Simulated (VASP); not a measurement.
# LiH16ClO8 in VASP: a series of runs

Runs on LiH16ClO8. Level: r2SCAN+D3(BJ). Tasks: single point.

All numbers are computed with VASP 6.6.1; they aren't measurements. Logs are shortened: lines on timing, memory, paths and dates and some standing lists are left out, and cuts for length are marked.

### Step 1. The cell of the first run

The cell holds a disordered packing, 26 atoms: a = 6.102 Å, b = 6.102 Å, c = 6.102 Å, α = 90.00°, β = 90.00°, γ = 90.00°.

### Step 2. Single point, r2SCAN+D3(BJ)

POSCAR reads:

```
LiH16ClO8
1.0
    6.1019610000      0.0000000000      0.0000000000
    0.0000000000      6.1019610000      0.0000000000
    0.0000000000      0.0000000000      6.1019610000
O H Li Cl
8 16 1 1
Direct
    0.6548714421      0.5294035803      0.6579196426
    0.2688316100      0.8507920650      0.2468714566
    1.0666243196      0.2160453008      0.2477400298
    0.5053129641      0.4426937504      0.2508046184
    0.7407454751      0.9772432174      0.5737499797
   -0.0359720424      0.2600967132      0.8227027344
    0.2185035270      0.6775526753      0.6465790260
    0.4063283918      0.1753206879      0.8967772819
    0.5228974751      0.5991024853      0.6929247827
    0.6297647592      0.4581150224      0.5145886708
    0.1195845073      0.8278158448      0.1832197879
    0.3637846915      0.8906481048      0.1225999314
    1.1810629403      0.1020491609      0.2013451086
    0.9799636543      0.2295983209      0.1192895202
    0.4735362943      0.3409395766      0.1401188896
    0.6293058904      0.5336645056      0.1894472941
    0.7818634042      1.0418454002      0.4272888666
    0.7712274792      0.8229977216      0.5757657251
   -0.1262544943      0.3833685597      0.8131484288
   -0.1075719756      0.1398239025      0.7437772873
    0.2420041688      0.8253903950      0.6235536412
    0.1111937621      0.6429572395      0.7491198321
    0.2650787181      0.2316304545      0.8673277328
    0.5151294805      0.1616201742      0.7880745223
    0.2087197870      0.4957914349      0.3492156046
    0.8334861531      0.7232429050      1.0757033681
```

INCAR.step1 reads:

```
PREC = Accurate
ENCUT = 720
ISMEAR = -1
SIGMA = 0.05
LREAL = False
LASPH = True
NELM = 120
NBANDS = 56
GGA = PE
ALGO = Normal
EDIFF = 1E-5
LWAVE = True
LCHARG = False
GGA_COMPAT = False
```

INCAR.step2 reads:

```
PREC = Accurate
ENCUT = 720
EDIFF = 1E-6
ISMEAR = -1
SIGMA = 0.05
LREAL = False
LASPH = True
NELM = 120
ALGO = Normal
ISIF = 2
LWAVE = False
LCHARG = False
METAGGA = R2SCAN
LMIXTAU = True
IVDW = 12
VDW_S6 = 1.0
VDW_S8 = 0.78981345
VDW_A1 = 0.49484001
VDW_A2 = 5.73083694
NBANDS = 56
ISTART = 1
GGA_COMPAT = False
```

KPOINTS reads:

```
regular mesh
0
Gamma
  1 1 1
```

Potentials or basis: VASP PAW PBE potentials, release 64 (O, H, Li_sv, Cl).

Run with:

```console
> cat potpaw_PBE.64/O/POTCAR potpaw_PBE.64/H/POTCAR potpaw_PBE.64/Li_sv/POTCAR potpaw_PBE.64/Cl/POTCAR > POTCAR
> cp INCAR.step1 INCAR
> mpirun -np 1 vasp_gam > vasp.out
> cp INCAR.step2 INCAR
> mpirun -np 1 vasp_gam > vasp.out
```

OUTCAR:

```text
PREC = Accurate
   ENCUT = 720
   EDIFF = 1E-6
   ISMEAR = -1
   LREAL = False
   LASPH = True
   NELM = 120
   ISIF = 2
   METAGGA = R2SCAN
   IVDW = 12
   ISTART = 1
 IVDW          = 12

 ion  position               nearest neighbor table
   1  0.655  0.529  0.658-   9 0.94  10 0.99
   2  0.269  0.851  0.247-  12 0.98  11 1.00  25 2.28
   3  0.067  0.216  0.248-  14 0.95  13 1.03  25 2.01
   4  0.505  0.443  0.251-  15 0.94  16 1.01  25 1.93
   5  0.741  0.977  0.574-  18 0.96  17 1.01
   6  0.964  0.260  0.823-  19 0.93  20 0.98
   7  0.219  0.678  0.647-  21 0.92  22 0.93  25 2.13
   8  0.406  0.175  0.897-  24 0.94  23 0.95
   9  0.523  0.599  0.693-   1 0.94
  10  0.630  0.458  0.515-   1 0.99
  11  0.120  0.828  0.183-   2 1.00
  12  0.364  0.891  0.123-   2 0.98
  13  0.181  0.102  0.201-   3 1.03
  14  0.980  0.230  0.119-   3 0.95
[... 8 lines left out ...]
  23  0.265  0.232  0.867-   8 0.95
  24  0.515  0.162  0.788-   8 0.94
  25  0.209  0.496  0.349-   4 1.93   3 2.01   7 2.13   2 2.28
  26  0.833  0.723  0.076-

  LATTYP: Found a simple cubic cell.
 ALAT       =     6.1019610000

  Lattice vectors:

 A1 = (   6.1019610000,   0.0000000000,   0.0000000000)
 A2 = (   0.0000000000,   6.1019610000,   0.0000000000)
 A3 = (   0.0000000000,   0.0000000000,   6.1019610000)

Analysis of symmetry for initial positions (statically):
=====================================================================
 Subroutine PRICEL returns:
 Original cell was already a primitive cell.

 Routine SETGRP: Setting up the symmetry group for a
 simple cubic supercell.

 Subroutine GETGRP returns: Found  1 space group operations
 (whereof  1 operations were pure point group operations)
 out of a pool of 48 trial point group operations.

The static configuration has the point symmetry C_1 .

Analysis of symmetry for dynamics (positions and initial velocities):
=====================================================================
 Subroutine PRICEL returns:
 Original cell was already a primitive cell.

 Routine SETGRP: Setting up the symmetry group for a
 simple cubic supercell.

 Subroutine GETGRP returns: Found  1 space group operations
[... 125 lines left out ...]
   ENCUT  =  720.0 eV  52.92 Ry    7.27 a.u.  13.35 13.35 13.35*2*pi/ulx,y,z
   NELM   =    120;   NELMIN=  2; NELMDL=  0     # of ELM steps
   EDIFF  = 0.1E-05   stopping-criterion for ELM
   LREAL  =      F    real-space projection
   EDIFFG = 0.1E-04   stopping-criterion for IOM
   NSW    =      0    number of steps for IOM
   IBRION =     -1    ionic relax: 0-MD 1-quasi-New 2-CG
   NFREE  =      0    steps in history (QN), initial steepest desc. (CG)
   ISIF   =      2    stress and relaxation
   ISYM   =      2    0-nonsym 1-usesym 2-fastsym
   POTIM  = 0.5000    time-step for ionic-motion
   TEBEG  =    0.0;   TEEND  =   0.0 temperature during run
   PSTRESS=    0.0 pullay stress
   NELECT =      74.0000    total number of electrons
   NUPDOWN=      -1.0000    fix difference up-down
   EMIN   =  10.00;   EMAX   =-10.00  energy-range for DOS
   EFERMI =   0.00;   METHOD = LEGACY
   ISMEAR =    -1;   SIGMA  =   0.05  broadening in eV -4-tet -1-fermi 0-gaus
   EFERMI_NEDOS =   21; number of points for ismear=-14 and -15
   IALGO  =     38    algorithm
   IMIX   =      4    mixing-type and parameters
     AMIX     =   0.40;   BMIX     =  1.00
     AMIX_MAG =   1.60;   BMIX_MAG =  1.00
  volume/ion in A,a.u.               =       8.74        58.97
  Fermi-wavevector in a.u.,A,eV,Ry     =   1.126374  2.128538 17.261964  1.268719
  Thomas-Fermi vector in A             =   2.263056
   LORBIT       =      0    0 simple, 1 ext, 2 COOP (PROOUT), +10 PAW based schemes
   METAGGA = R2SCAN    functional components
   LHFCALC =     F    Hartree Fock is set to
   AEXX    =    0.0000 exact exchange contribution
   IVDW    =    12    specifies the selected vdW correction
   LEPSILON=     F    determine dielectric tensor
   LRPA    =     F    only Hartree local field effects (RPA)
 non-spin polarized calculation
  energy-cutoff  :      720.00
  volume of cell :      227.20
 maximum number of plane-waves:      4970
 NGX is ok and might be reduce to    54

 number of electron      73.9999988 magnetization

 Free energy of the ion-electron system (eV)
  ---------------------------------------------------
  ext. energy  EPLUGINS =         0.00000000
  ---------------------------------------------------
  free energy    TOTEN  =      -138.02983865 eV

  energy without entropy =     -138.02983865  energy(sigma->0) =     -138.02983865

 E-fermi :  -1.1845     XC(G=0):  -8.2943

 val. band max:       -2.5003068680   @ k =   0.0000   0.0000   0.0000
 cond. band min:       2.7878943411   @ k =   0.0000   0.0000   0.0000
 fundamental gap:      5.2882012091
 Fermi energy:        -1.1845475200

 k-point     1 :       0.0000    0.0000    0.0000
  band No.  band energies     occupation
      1     -46.7191      2.00000
      2     -23.5315      2.00000
      3     -22.9670      2.00000
      4     -22.6409      2.00000
      5     -22.4938      2.00000
      6     -22.4229      2.00000
[... 41 lines left out ...]
     48       8.5939      0.00000
     49       8.8726      0.00000
 [bands above 49 left out]

------------------------ aborting loop because EDIFF is reached ----------------------------------------

 Edisp (eV)   -0.67555

 E8    (eV) :    -0.1154

  FORCE on cell =-STRESS in cart. coord.  units (eV):
  Direction    XX          YY          ZZ          XY          YZ          ZX
  --------------------------------------------------------------------------------------
  -------------------------------------------------------------------------------------
  Total       4.21471     5.99483     2.92855    -2.11565     0.34710     1.26065
  in kB      29.72148    42.27460    20.65169   -14.91923     2.44773     8.88993
  external pressure =       30.88 kB  Pullay stress =        0.00 kB

 VOLUME and BASIS-vectors are now :
 -----------------------------------------------------------------------------
  energy-cutoff  :      720.00
  volume of cell :      227.20
      direct lattice vectors                 reciprocal lattice vectors
     6.101961000  0.000000000  0.000000000     0.163881742  0.000000000  0.000000000
     0.000000000  6.101961000  0.000000000     0.000000000  0.163881742  0.000000000
     0.000000000  0.000000000  6.101961000     0.000000000  0.000000000  0.163881742

 POSITION                                       TOTAL-FORCE (eV/Angst)
 -----------------------------------------------------------------------------------
      3.99600      3.23040      4.01460         1.911104     -1.234247     -1.170810
      1.64040      5.19150      1.50640         0.344004      0.161351     -0.861950
      0.40654      1.31830      1.51170         1.782477     -0.355944      0.825788
      3.08340      2.70130      1.53040         0.512928      0.929465      1.434705
      4.52000      5.96310      3.50100         0.264913      1.901793     -1.212122
      5.88246      1.58710      5.02010         1.656500     -1.463038      0.405331
[... 18 lines left out ...]
      1.27360      3.02530      2.13090         0.026566      0.362566      0.068931
      5.08590      4.41320      0.46194         0.552413      0.205207     -0.260863
 -----------------------------------------------------------------------------------
    total drift:                               -0.026344      0.031613      0.012132

  FREE ENERGIE OF THE ION-ELECTRON SYSTEM (eV)
  ---------------------------------------------------
  free  energy   TOTEN  =      -138.7053934221 eV

  energy  without entropy=     -138.7053934221  energy(sigma->0) =     -138.70539342
```

OUTCAR.step1:

```text
PREC = Accurate
   ENCUT = 720
   ISMEAR = -1
   LREAL = False
   LASPH = True
   NELM = 120
[... 324 lines left out ...]
      5.88246      1.58710      5.02010         2.075874     -1.508555      0.619311
[... 18 lines left out ...]
      1.27360      3.02530      2.13090         0.031288      0.309343      0.055641
      5.08590      4.41320      0.46194         0.545927      0.183120     -0.252466
 -----------------------------------------------------------------------------------
    total drift:                                0.000518      0.000681      0.000536

  FREE ENERGIE OF THE ION-ELECTRON SYSTEM (eV)
  ---------------------------------------------------
  free  energy   TOTEN  =      -123.1033074379 eV

  energy  without entropy=     -123.1033074379  energy(sigma->0) =     -123.10330744
```

OSZICAR.step1:

```text
N       E                     dE             d eps       ncg     rms          rms(c)
DAV:   1     0.759124735028E+03    0.75912E+03   -0.49830E+04   112   0.165E+03
DAV:   2    -0.609856972224E+02   -0.82011E+03   -0.78338E+03   136   0.358E+02
DAV:   3    -0.132533249882E+03   -0.71548E+02   -0.71086E+02   136   0.111E+02
DAV:   4    -0.135747080556E+03   -0.32138E+01   -0.32050E+01   208   0.169E+01
DAV:   5    -0.135818763018E+03   -0.71682E-01   -0.71674E-01   136   0.185E+00    0.219E+01
DAV:   6    -0.123362037729E+03    0.12457E+02   -0.37109E+01   136   0.259E+01    0.817E+00
DAV:   7    -0.123195613113E+03    0.16642E+00   -0.19864E+00   136   0.541E+00    0.530E+00
DAV:   8    -0.123109365955E+03    0.86247E-01   -0.48708E-01   136   0.358E+00    0.889E-01
DAV:   9    -0.123098251717E+03    0.11114E-01   -0.67071E-02   152   0.124E+00    0.344E-01
DAV:  10    -0.123102028413E+03   -0.37767E-02   -0.98204E-03   136   0.421E-01    0.135E-01
DAV:  11    -0.123102949639E+03   -0.92123E-03   -0.56091E-04   152   0.144E-01    0.736E-02
DAV:  12    -0.123103285925E+03   -0.33629E-03   -0.50063E-04   128   0.143E-01    0.188E-02
DAV:  13    -0.123103305588E+03   -0.19663E-04   -0.10582E-04   168   0.463E-02    0.114E-02
DAV:  14    -0.123103307438E+03   -0.18504E-05   -0.88062E-06    96   0.164E-02
   1 F= -.12310331E+03 E0= -.12310331E+03  d E =-.138889E-10
```

Wall time 2.7 min (1 thread of Intel Xeon (Emerald Rapids), shared host); peak memory 0.44 GiB.

What came out:

```yaml
Free_energy: -138.7054 eV
Pressure: 3.1 GPa
Largest_force: 3.335 eV/Å
Dispersion_energy_per_atom: -0.026 eV
```

Forces on the atoms (eV/Å):
```
O    1.911 -1.234 -1.171
O    0.344  0.161 -0.862
O    1.782 -0.356  0.826
O    0.513  0.929  1.435
O    0.265  1.902 -1.212
O    1.657 -1.463  0.405
O    1.253 -2.765 -1.383
O    0.533 -1.070  2.628
H   -1.619  0.680  0.421
H   -0.209  0.395  0.563
H    0.322 -0.166  0.092
H   -0.156 -0.449  0.427
H   -1.364  1.154  1.283
H   -0.716  0.332 -1.247
H   -0.180 -1.597 -1.665
H   -0.600 -0.058  0.201
H   -0.213 -1.094  1.431
H   -0.077 -0.638 -0.208
H   -1.517  1.588 -0.340
H   -0.151  0.007 -0.220
H   -0.050  2.382 -0.213
H   -1.496  0.187  1.638
H   -1.062  0.489 -1.312
H    0.252  0.117 -1.324
Li   0.027  0.363  0.069
Cl   0.552  0.205 -0.261
```

Levels at points of the mesh, in eV from the Fermi level:
```csv
k point,band 33,band 34,band 35,band 36,band 37,band 38,band 39,band 40,band 41,band 42
"(0.00, 0.00, 0.00)",-2.05,-2.00,-1.52,-1.36,-1.32,3.97,7.10,7.34,7.61,8.38
```

Caveat: the k points lie up to 1.03 Å⁻¹ apart, too coarse for converged energies, forces and pressures; the PAW data sets were made with another functional, which shifts forces and pressure a little.

### Step 3. Single point, r2SCAN+D3(BJ)

POSCAR reads:

```
LiH16ClO8
1.0
    6.1019610000      0.0000000000      0.0000000000
    0.0000000000      6.1019610000      0.0000000000
    0.0000000000      0.0000000000      6.1019610000
O H Li Cl
8 16 1 1
Direct
    0.6906304383      0.4613434927      0.6764710558
    0.1665366265      0.9552338994      0.2557374588
    0.9983184094      0.4107695870      0.3609003728
    0.4423332106      0.4188653451      0.2327284622
    0.8469900086      0.9441227173      0.5885812774
   -0.0036709510      0.1864646464      0.9182949547
    0.2991497324      0.6393190648      0.6598042826
    0.3679308996      0.0672242907      0.7091654634
    0.7889430955      0.4059678520      0.7889758719
    0.7706375049      0.4892525534      0.5440873844
    0.0249264130      0.9068232327      0.2165205579
    0.2471664437      0.9985314557      0.1233701756
    0.9926644893      0.2887924062      0.4725530039
    0.9840115333      0.3405626486      0.2172416376
    0.3833849479      0.2668322528      0.2254029483
    0.5153916913      0.4460205498      0.0943794954
    0.8035285706      0.8953515108      0.4484623877
    0.7548884695      0.8395006130      0.6934655925
    0.0411343173      0.1845308418      0.7741281860
   -0.1614890688      0.1670610481      0.9026278601
    0.4456927863      0.5895481797      0.7089688053
    0.2439379734      0.7866815275      0.7049209262
    0.4350896376      0.2108994141      0.7187033808
    0.4853849443     -0.0172075829      0.6553794755
    0.2522140014      0.6511513266      0.3349742812
    0.6762416213      0.7921715658      1.1024488685
```

INCAR.step1 reads:

```
ALGO = Normal
EDIFF = 1E-5
ENCUT = 720
GGA = PE
GGA_COMPAT = False
ISMEAR = -1
LASPH = True
LCHARG = False
LREAL = False
LWAVE = True
NBANDS = 56
NELM = 120
PREC = Accurate
SIGMA = 0.05
```

INCAR.step2 reads:

```
ALGO = Normal
EDIFF = 1E-6
ENCUT = 720
GGA_COMPAT = False
ISIF = 2
ISMEAR = -1
ISTART = 1
IVDW = 12
LASPH = True
LCHARG = True
LELF = True
LMIXTAU = True
LREAL = False
LVHAR = True
LWAVE = False
METAGGA = R2SCAN
NBANDS = 56
NELM = 120
PREC = Accurate
SIGMA = 0.05
VDW_A1 = 0.49484001
VDW_A2 = 5.73083694
VDW_S6 = 1.0
VDW_S8 = 0.78981345
```

KPOINTS reads:

```
k-points
0
Gamma
  1 1 1
```

Potentials or basis: VASP PAW PBE potentials, release 64 (O, H, Li_sv, Cl).

Run with:

```console
> cat potpaw_PBE.64/O/POTCAR potpaw_PBE.64/H/POTCAR potpaw_PBE.64/Li_sv/POTCAR potpaw_PBE.64/Cl/POTCAR > POTCAR
> cp INCAR.step1 INCAR
> mpirun -np 1 vasp_gam > vasp.out
> cp INCAR.step2 INCAR
> mpirun -np 1 vasp_gam > vasp.out
```

Run time: 2.6 min. Hardware: 1 thread of Intel Xeon 8481C, shared host; peak memory 0.44 GiB.

Results (log left out):

* Free energy: -137.5249 eV
* Pressure: 0.5 GPa
* Largest force: 3.712 eV/Å
* Dispersion energy per atom: -0.026 eV

Forces in eV/Å, atoms in the order of the input:
```
O   -0.962 -0.299  1.264
O    2.247  0.073  0.394
O   -0.243 -1.066  1.015
O   -0.656 -1.944 -0.392
O   -1.500 -1.549  3.022
O   -1.796  1.003  2.450
O   -0.918  0.620 -0.329
O   -0.397  1.504  0.660
H    0.210  0.776 -0.419
H    0.456 -0.145 -0.804
H   -1.470  0.009 -1.111
H   -0.827 -0.553  0.280
H    0.365  1.082 -1.778
H    0.003  0.030  0.399
H    0.434  1.334  0.281
H    0.130  0.322  0.283
H   -0.544 -0.404 -1.599
H    2.106  1.782 -1.460
H    1.357 -0.473 -2.350
H    0.397 -0.894  0.506
H   -0.534  0.934 -0.025
H    1.019 -1.495  0.112
H   -0.148  0.006 -0.155
H    0.892 -0.669 -0.580
Li   0.155 -0.329  0.496
Cl   0.224  0.344 -0.158
```

Stress tensor (GPa, compression positive):
```
 1.43 -0.92  0.59
-0.92 -1.15  2.29
 0.59  2.29  1.33
```

Levels at points of the mesh, in eV from the Fermi level:
| k point | band 33 | band 34 | band 35 | band 36 | band 37 | band 38 | band 39 | band 40 | band 41 | band 42 |
| --- | --- | --- | --- | --- | --- | --- | --- | --- | --- | --- |
| (0.00, 0.00, 0.00) | -2.60 | -2.51 | -1.58 | -1.43 | -1.35 | 2.98 | 5.71 | 6.31 | 6.47 | 7.03 |

Caveat: the k points lie up to 1.03 Å⁻¹ apart, too coarse for converged energies, forces and pressures; the atoms stand as in a frame of molecular dynamics; the PAW data sets were made with another functional, which shifts forces and pressure a little.
